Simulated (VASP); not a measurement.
# B (Fmmm) in VASP: single point with PBE

Aim: the single point of B with PBE.

Program: VASP 6.6.1. These are calculated values, not measurements. Logs are shortened: lines on timing, memory, paths and dates and some standing lists are left out, and cuts for length are marked.

## (1) The cell of the first run

Symmetry: Fmmm, No. 69, orthorhombic system. Conventional cell: a = 1.630 Å, b = 3.900 Å, c = 4.221 Å, α = 90.00°, β = 90.00°, γ = 90.00°. B (site symmetry mmm) has 10 B at 1.63 to 2.26 Å within 2.3 Å.

The cell was generated, and may not be a known phase.

## (2) Single point, PBE

File INCAR:

```
SYSTEM = B
  PREC = Accurate
  ENCUT = 500
  EDIFF = 1E-6
  ISMEAR = 0
  SIGMA = 0.1
  LREAL = .FALSE.
  LASPH = .TRUE.
  NELM = 120
  ALGO = Normal
  ISIF = 2
  LWAVE = .FALSE.
  LCHARG = .TRUE.
  GGA = PE
  LELF = .TRUE.
  LVHAR = .TRUE.
  NBANDS = 12
  GGA_COMPAT = .FALSE.
```

File KPOINTS:

```
regular mesh
0
G
  6 6 6
  0 0 0
```

File POSCAR:

```
B
1.0
    0.0000000000      2.1103677758      2.4445377035
    1.9500361970      0.0000000000      2.4445377035
    1.9500361970      2.1103677758      0.0000000000
B
3
Direct
    0.3332062498      0.3332062498      0.6667937502
    0.6667937502      0.6667937502      0.3332062498
    0.0000000000      0.0000000000      0.0000000000
```

Potentials or basis: VASP PAW PBE potentials, release 64 (B).

Command:

```console
cat potpaw_PBE.64/B/POTCAR > POTCAR
mpirun -np 1 vasp_std > vasp.out
```

OUTCAR:

```text
SYSTEM = B
   PREC = Accurate
   ENCUT = 500
   EDIFF = 1E-6
   ISMEAR = 0
   LREAL = .FALSE.
   LASPH = .TRUE.
   NELM = 120
   ISIF = 2
   GGA = PE

 ion  position               nearest neighbor table
   1  0.333  0.333  0.667-   3 1.63   2 1.63   2 2.11   2 2.11   3 2.11   3 2.11
   2  0.667  0.667  0.333-   3 1.63   1 1.63   1 2.11   1 2.11   3 2.11   3 2.11
   3  0.000  0.000  0.000-   1 1.63   2 1.63   2 2.11   2 2.11   1 2.11   1 2.11

  LATTYP: Found a face centered orthorhombic cell.
 ALAT       =     3.9000723940
 B/A-ratio  =     1.0822197963
 C/A-ratio  =     1.2535858090

  Lattice vectors:

 A1 = (   0.0000000000,   2.1103677758,   2.4445377035)
 A2 = (   1.9500361970,   0.0000000000,   2.4445377035)
 A3 = (   1.9500361970,   2.1103677758,   0.0000000000)

Analysis of symmetry for initial positions (statically):
=====================================================================
 Subroutine PRICEL returns:
 Original cell was already a primitive cell.

 Routine SETGRP: Setting up the symmetry group for a
 face centered orthorhombic supercell.

 Subroutine GETGRP returns: Found  8 space group operations
 (whereof  8 operations were pure point group operations)
 out of a pool of  8 trial point group operations.

The static configuration has the point symmetry D_2h.

Analysis of symmetry for dynamics (positions and initial velocities):
=====================================================================
 Subroutine PRICEL returns:
 Original cell was already a primitive cell.

 Routine SETGRP: Setting up the symmetry group for a
 face centered orthorhombic supercell.

 Subroutine GETGRP returns: Found  8 space group operations
 (whereof  8 operations were pure point group operations)
 out of a pool of  8 trial point group operations.

The dynamic configuration has the point symmetry D_2h.

 Subroutine INISYM returns: Found  8 space group operations
 (whereof  8 operations are pure point group operations),
 and found     1 'primitive' translations

----------------------------------------------------------------------------------------

                                     Primitive cell

  volume of cell :      20.1200

  direct lattice vectors                    reciprocal lattice vectors
     0.000000000  2.110367776  2.444537703    -0.256405497  0.236925528  0.204537651
     1.950036197  0.000000000  2.444537703     0.256405497 -0.236925528  0.204537651
     1.950036197  2.110367776  0.000000000     0.256405497  0.236925528 -0.204537651

[... 90 lines left out ...]
   NFREE  =      0    steps in history (QN), initial steepest desc. (CG)
   ISIF   =      2    stress and relaxation
   ISYM   =      2    0-nonsym 1-usesym 2-fastsym
   POTIM  = 0.5000    time-step for ionic-motion
   TEBEG  =    0.0;   TEEND  =   0.0 temperature during run
   PSTRESS=    0.0 pullay stress
   NELECT =       9.0000    total number of electrons
   NUPDOWN=      -1.0000    fix difference up-down
   EMIN   =  10.00;   EMAX   =-10.00  energy-range for DOS
   EFERMI =   0.00;   METHOD = LEGACY
   ISMEAR =     0;   SIGMA  =   0.10  broadening in eV -4-tet -1-fermi 0-gaus
   EFERMI_NEDOS =   21; number of points for ismear=-14 and -15
   IALGO  =     38    algorithm
   IMIX   =      4    mixing-type and parameters
     AMIX     =   0.40;   BMIX     =  1.00
     AMIX_MAG =   1.60;   BMIX_MAG =  1.00
  volume/ion in A,a.u.               =       6.71        45.26
  Fermi-wavevector in a.u.,A,eV,Ry     =   1.252025  2.365985 21.328053  1.567568
  Thomas-Fermi vector in A             =   2.385945
   LORBIT       =      0    0 simple, 1 ext, 2 COOP (PROOUT), +10 PAW based schemes
   GGA     = PE    functional components
   LHFCALC =     F    Hartree Fock is set to
   AEXX    =    0.0000 exact exchange contribution
   IVDW    =     0    specifies the selected vdW correction
   LEPSILON=     F    determine dielectric tensor
   LRPA    =     F    only Hartree local field effects (RPA)
 non-spin polarized calculation
 Gauss-broadening in eV      SIGMA  =   0.10
  energy-cutoff  :      500.00
  volume of cell :       20.12
 maximum number of plane-waves:       520
   NGX = 11   NGY = 11   NGZ = 11

 number of electron       9.0000000 magnetization

 Free energy of the ion-electron system (eV)
  ---------------------------------------------------
  ext. energy  EPLUGINS =         0.00000000
  ---------------------------------------------------
  free energy    TOTEN  =       -17.63837862 eV

  energy without entropy =      -17.63802081  energy(sigma->0) =      -17.63819972

 E-fermi :   8.3962     XC(G=0): -12.2888

 val. band max:        8.2363695626   @ k =   0.5000   0.0000   0.3333
 cond. band min:       8.5544435132   @ k =   0.5000   0.3333   0.0000
 fundamental gap:      0.3180739506
 Fermi energy:         8.3961969935

 k-point     1 :       0.0000    0.0000    0.0000
  band No.  band energies     occupation
      1      -8.7956      2.00000
      2       5.6409      2.00000
      3       5.6542      2.00000
      4       8.5999      0.00396
      5       8.6131      0.00216
      6      10.1169      0.00000
      7      10.1288      0.00000
      8      14.3822      0.00000
      9      16.9459      0.00000
     10      16.9479      0.00000
     11      18.1573      0.00000
     12      19.7700      0.00000
[... 331 lines left out ...]
 k-point    24 :       0.5000    0.3333    0.1667
  band No.  band energies     occupation
      1      -5.9349      2.00000
      2      -0.2266      2.00000
      3       1.9072      2.00000
      4       2.7122      2.00000
      5      10.5792      0.00000
      6      11.9068      0.00000
      7      15.0069      0.00000
      8      16.7759      0.00000
      9      17.4870      0.00000
     10      17.4931      0.00000
     11      20.2841      0.00000
     12      23.5929      0.00000

 [... further k-points ...]
[... 5 lines left out ...]
  --------------------------------------------------------------------------------------
  -------------------------------------------------------------------------------------
  Total        0.0010053     -0.0406519     -0.0357940     -0.0000000      0.0000000      0.0000000
  in kB        0.0800495     -3.2371573     -2.8503155     -0.0000000      0.0000000      0.0000000
  external PRESSURE =      -2.0024744 kB  Pullay stress =       0.0000000 kB

 VOLUME and BASIS-vectors are now :
 -----------------------------------------------------------------------------
  energy-cutoff  :      500.00
  volume of cell :       20.12
      direct lattice vectors                 reciprocal lattice vectors
     0.000000000  2.110367776  2.444537703    -0.256405497  0.236925528  0.204537651
     1.950036197  0.000000000  2.444537703     0.256405497 -0.236925528  0.204537651
     1.950036197  2.110367776  0.000000000     0.256405497  0.236925528 -0.204537651

 POSITION                                       TOTAL-FORCE (eV/Angst)
 -----------------------------------------------------------------------------------
      1.95004      2.11037      1.62907         0.000000      0.000000      0.031945
      1.95004      2.11037      3.26000         0.000000      0.000000     -0.031945
      0.00000      0.00000      0.00000         0.000000      0.000000     -0.000000
 -----------------------------------------------------------------------------------
    total drift:                                0.000000      0.000000      0.000000

  FREE ENERGIE OF THE ION-ELECTRON SYSTEM (eV)
  ---------------------------------------------------
  free  energy   TOTEN  =       -17.6383786249 eV

  energy  without entropy=      -17.6380208124  energy(sigma->0) =      -17.63819972
```

OSZICAR:

```text
N       E                     dE             d eps       ncg     rms          rms(c)
DAV:   1     0.415229999107E+01    0.41523E+01   -0.43345E+03  1104   0.640E+02
DAV:   2    -0.175143119817E+02   -0.21667E+02   -0.20902E+02  1444   0.123E+02
DAV:   3    -0.180393764980E+02   -0.52506E+00   -0.51887E+00  1320   0.143E+01
DAV:   4    -0.180400297683E+02   -0.65327E-03   -0.65321E-03  1228   0.545E-01
DAV:   5    -0.180400303155E+02   -0.54716E-06   -0.54753E-06  1328   0.157E-02    0.483E+00
DAV:   6    -0.177498515955E+02    0.29018E+00   -0.14615E-01  1172   0.204E+00    0.276E+00
DAV:   7    -0.176380425428E+02    0.11181E+00   -0.19038E-01  1176   0.232E+00    0.353E-01
DAV:   8    -0.176384171623E+02   -0.37462E-03   -0.20638E-03  1208   0.370E-01    0.497E-02
DAV:   9    -0.176383778528E+02    0.39309E-04   -0.12131E-04  1212   0.641E-02    0.136E-02
DAV:  10    -0.176383786249E+02   -0.77212E-06   -0.20361E-06  1116   0.105E-02
   1 F= -.17638379E+02 E0= -.17638200E+02  d E =-.357812E-03
```

It took 4.2 s on 1 thread of Intel Xeon 8481C, shared host; peak memory 0.13 GiB.

Results:

```
Free energy            : -17.6384 eV
Pressure               : -0.2 GPa
Largest force          : 0.032 eV/Å
Band gap on the k mesh : zero (an odd number of electrons rules out a gap without spin polarisation)
```

Forces in eV/Å, atoms in the order of the input:
```
B    0.000  0.000  0.032
B    0.000  0.000 -0.032
B    0.000  0.000  0.000
```

Stress tensor (GPa, compression positive):
```
 0.01  0.00  0.00
 0.00 -0.32  0.00
 0.00  0.00 -0.29
```

Levels at points of the mesh, in eV from the Fermi level:
```csv
k point,band 1,band 2,band 3,band 4,band 5,band 6,band 7,band 8
"(0.00, 0.00, 0.00)",-17.19,-2.76,-2.74,0.20,0.22,1.72,1.73,5.99
"(0.50, 0.00, 0.00)",-12.32,-12.32,-6.33,0.45,0.46,2.31,4.07,4.07
"(0.50, 0.50, 0.00)",-12.56,-12.55,-5.66,-4.07,-1.25,5.09,10.15,10.15
"(0.50, 0.00, 0.50)",-10.54,-10.04,-5.77,-5.76,-3.85,-3.84,9.14,9.17
"(0.00, 0.50, 0.50)",-9.88,-8.50,-7.31,-7.31,-3.99,-3.98,9.75,10.30
```

Caveat: the k points lie up to 0.42 Å⁻¹ apart, too coarse for converged energies and pressures of a metal; an odd number of electrons without spin polarisation forces a metal; a magnetic or distorted state may lie lower.

The gap in the log of VASP goes by the Fermi energy; the results here count the filled bands.